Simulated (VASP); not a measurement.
AcS2, 3 atoms in the cell. Symmetry: Fm-3m, No. 225, cubic system. The conventional cell has a = 7.052 Å, b = 7.052 Å, c = 7.052 Å, α = 90.00°, β = 90.00°, γ = 90.00°. Within 4.0 Å of Ac (site symmetry m-3m) lie 8 S at 3.05 Å. Within 4.0 Å of S (site symmetry -43m) lie 4 Ac at 3.05 Å and 6 S at 3.53 Å. 

```yaml
Program: VASP 6.6.1
Task: single point
Functional: PBE
Potentials_or_basis: VASP PAW PBE potentials, release 64 (Ac, S)
Cutoff: 520 eV
k_mesh: 8 × 8 × 8
Occupations: gaussian, width 0.05 eV
Spin: no spin polarisation
Dipole_correction: no
k_mesh_for_the_DOS: 12 × 12 × 12
Occupations_for_the_DOS: tetrahedron
Further_INCAR_settings: ALGO = Normal; EDIFF = 1e-06
```

Potentials or basis: VASP PAW PBE potentials, release 64 (Ac, S).

Run with:

```console
$ cat potpaw_PBE.64/Ac/POTCAR potpaw_PBE.64/S/POTCAR > POTCAR
$ cp INCAR.step1 INCAR
$ cp KPOINTS.step1 KPOINTS
$ mpirun -np 1 vasp_std > vasp.out
$ cp INCAR.step2 INCAR
$ cp KPOINTS.step2 KPOINTS
$ mpirun -np 1 vasp_std > vasp.out
```

Hardware: 1 thread of Intel(R) Xeon(R) Platinum 8259CL CPU @ 2.50GHz (Skylake/Cascade Lake) (shared host).

**Question.** How long does it take, and how much memory?

**Answer.** It took 110 s on 1 thread of Intel(R) Xeon(R) Platinum 8259CL CPU @ 2.50GHz (Skylake/Cascade Lake) (shared host), peak memory 0.31 GiB. Counts: k points 72.
